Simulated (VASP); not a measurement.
Crystal: Zn2GeN2.

```
Zn Ge N
1.0
     4.04062    0.00000    0.00000
    -2.02031    3.49928    0.00000
     0.00000    0.00000    5.08507
Zn Ge N
2 1 2
Cartesian
  0.0000 2.3329 0.0000
  2.0203 1.1664 0.0000
  0.0000 0.0000 2.5425
  0.0000 0.0000 0.9356
  0.0000 0.0000 4.1495
```

The cell was generated, and may not be a known phase.

```yaml
Program: VASP 6.6.1
Task: relaxation of cell and atoms
Functional: PBE
Potentials_or_basis: VASP PAW PBE potentials, release 64 (Zn, Ge_d, N)
Cutoff: 600 eV
k_mesh: 6 × 6 × 4
Occupations: gaussian, width 0.1 eV
Spin: no spin polarisation
```

At the start: pressure 30.9 GPa; volume 14.38 Å³/atom.

Q: Where does the relaxation end?

A: Over 12 steps the energy falls by 503.9 meV/atom and the volume is 17.84 Å³/atom (+24.1 %); space group P6/mmm (No. 191, to 0.1 Å) before and after.

The path:
| step | energy change (eV) | largest force (eV/Å) | pressure (GPa) | volume (Å³) |
| --- | --- | --- | --- | --- |
| 1 | 0.0000 | 2.9586 | 30.87 | 71.90 |
| 2 | -0.3794 | 1.6744 | -10.84 | 102.96 |
| 3 | -1.6608 | 2.6484 | 0.20 | 84.90 |
| 4 | -2.1809 | 1.9335 | -2.74 | 87.43 |
| 5 | -2.2667 | 1.7146 | -3.49 | 88.31 |
| 6 | -2.3402 | 1.3173 | -4.12 | 90.04 |
| 7 | -2.2023 | 3.1651 | 8.12 | 85.30 |
| 8 | -2.5068 | 0.0262 | 0.36 | 87.76 |
| 9 | -2.5069 | 0.0664 | 0.47 | 87.72 |
| 10 | -2.5163 | 0.0533 | 0.23 | 88.45 |
| 11 | -2.5196 | 0.0402 | 0.04 | 89.15 |
| 12 | -2.5196 | 0.0394 | 0.07 | 89.20 |

Final structure:
```
CELL_PARAMETERS angstrom
4.11492 0.00000 0.00000
-2.05746 3.56363 0.00000
0.00000 0.00000 6.08264
ATOMIC_POSITIONS crystal
Zn 0.33333 0.66667 0.00000
Zn 0.66667 0.33333 0.00000
Ge 0.00000 0.00000 0.50000
N 0.00000 0.00000 0.21216
N 0.00000 0.00000 0.78784
```

Caveat: the volume moved by over 15 % at a fixed basis, so the end points are rough.

The PBE cell relaxation behind this (5 atoms in its input) needed 24 min of wall time on one MPI rank of virtual AMD Turin. The command was `mpirun -np 1 vasp_std > vasp.out`. The host was shared with other jobs.
